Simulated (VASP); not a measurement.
# TiTe2: relaxation of shape and atoms at fixed volume with PBE+D3(BJ)

Crystal: TiTe2.

```xyz
3
Lattice="3.6574 0.0000 0.0000 -1.8287 3.1674 0.0000 0.0000 0.0000 6.2542" Properties=species:S:1:pos:R:3 pbc="T T T"
Ti    0.0000    0.0000    0.0000
Te    0.0000    2.1116    1.7155
Te    1.8287    1.0558    4.5387
```

```
Program                : VASP 6.6.1
Task                   : relaxation of shape and atoms at fixed volume
Functional             : PBE
Dispersion             : D3(BJ)
Potentials or basis    : VASP PAW PBE potentials, release 64 (Ti_sv, Te)
Cutoff                 : 600 eV
k mesh                 : 8 × 8 × 4
Occupations            : gaussian, width 0.05 eV
Spin                   : no spin polarisation
Dipole correction      : no
Further INCAR settings : ALGO = Normal; EDIFF = 1e-06; IBRION = 2; EDIFFG = -0.01; NSW = 60; ISIF = 4
```

```json
{"Energy gained by relaxing": "1.0 meV/atom", "Ionic steps": "6", "Pressure after relaxing": "1.9 GPa", "Band gap on the k mesh": "zero (bands 12 and 13 overlap by 0.84 eV)", "Dispersion energy per atom": "-0.545 eV"}
```

Forces on the atoms (eV/Å):
```
Ti   0.000  0.000  0.000
Te   0.000  0.000  0.002
Te   0.000  0.000 -0.002
```

The path:
```csv
step,energy change (eV),largest force (eV/Å),pressure (GPa),volume (Å³)
1,0.0000,0.1895,2.42,72.45
2,-0.0024,0.0735,2.16,72.45
3,-0.0028,0.0052,1.94,72.45
4,-0.0028,0.0096,1.96,72.45
5,-0.0030,0.0053,1.94,72.45
6,-0.0030,0.0021,1.92,72.45
```

Final structure:
```
CELL_PARAMETERS angstrom
3.65863 0.00000 0.00000
-1.82932 3.16847 0.00000
0.00000 0.00000 6.24996
ATOMIC_POSITIONS crystal
Ti 0.00000 0.00000 0.00000
Te 0.33333 0.66667 0.27688
Te 0.66667 0.33333 0.72312
```

Levels at points of the mesh, in eV from the Fermi level:
```csv
k point,band 9,band 10,band 11,band 12,band 13,band 14,band 15,band 16
"(0.00, 0.00, 0.00)",-1.60,0.22,0.48,0.48,0.97,1.40,1.40,3.11
"(0.50, 0.00, 0.00)",-3.06,-2.58,-1.70,-1.26,-0.05,1.37,1.74,2.47
"(0.00, 0.00, 0.50)",-1.48,-1.48,0.46,0.46,0.86,0.86,1.20,3.82
"(0.50, 0.00, 0.50)",-2.65,-2.17,-0.81,-0.44,-0.36,1.36,1.73,2.56
```

It took 92 s on 1 thread of Intel(R) Xeon(R) Platinum 8488C (Sapphire Rapids) (shared host), peak memory 0.24 GiB.

Caveat: spin-orbit coupling is left out, which moves the levels of the heavy elements.
